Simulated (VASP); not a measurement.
Set up this calculation in VASP 6.6.1, as the native input.

```
Task                   : single point
Functional             : PBE
Potentials or basis    : VASP PAW PBE potentials, release 64 (Co, Si)
Cutoff                 : 600 eV
k mesh                 : 6 × 6 × 6
Occupations            : gaussian, width 0.2 eV
Spin                   : no spin polarisation
Dipole correction      : no
Further INCAR settings : ALGO = Normal; EDIFF = 1e-06; NBANDS = 36
```

The structure of CoSi lies in POSCAR:

```
CoSi
1.0
    4.4308434880      0.0000000000      0.0000000000
    0.0000000000      4.4308434880      0.0000000000
    0.0000000000      0.0000000000      4.4308434880
Co Si
4 4
Direct
    0.1450204866      0.1450204866      0.1450204866
    0.3549795134      0.8549795134      0.6450204866
    0.6450204866      0.3549795134      0.8549795134
    0.8549795134      0.6450204866      0.3549795134
    0.8431592503      0.8431592503      0.8431592503
    0.6568407497      0.1568407497      0.3431592503
    0.3431592503      0.6568407497      0.1568407497
    0.1568407497      0.3431592503      0.6568407497
```

These files were run (other wordings do the same):

INCAR

```
PREC     = Accurate       # precision mode
ENCUT    = 600            # plane-wave cutoff, eV
EDIFF    = 1E-6           # SCF threshold, eV
ISMEAR   = 0              # smearing method
SIGMA    = 0.2            # smearing width, eV
LREAL    = F              # projectors in reciprocal space
LASPH    = T              # aspherical terms in the spheres
NELM     = 120            # most SCF steps
ALGO     = Normal         # electronic algorithm
ISIF     = 2              # what is computed and relaxed
LWAVE    = F              # write WAVECAR
LCHARG   = F              # write CHGCAR
GGA      = PE             # functional
NBANDS   = 36             # bands
GGA_COMPAT= F
```

KPOINTS

```
regular mesh
0
Gamma
  6 6 6
```

Potentials or basis: VASP PAW PBE potentials, release 64 (Co, Si).

Launch:

```console
$ cat potpaw_PBE.64/Co/POTCAR potpaw_PBE.64/Si/POTCAR > POTCAR
$ mpirun -np 1 vasp_std > vasp.out
```

It gave:

* Pressure: -0.1 GPa
* Band gap on the k mesh: zero (bands 26 and 27 overlap by 0.21 eV)

Caveat: the run has no spin polarisation.

Wall time 58 s on 1 thread of AMD EPYC 9R45 96-Core Processor (Zen 5), with other jobs on the host, peak memory 0.21 GiB.
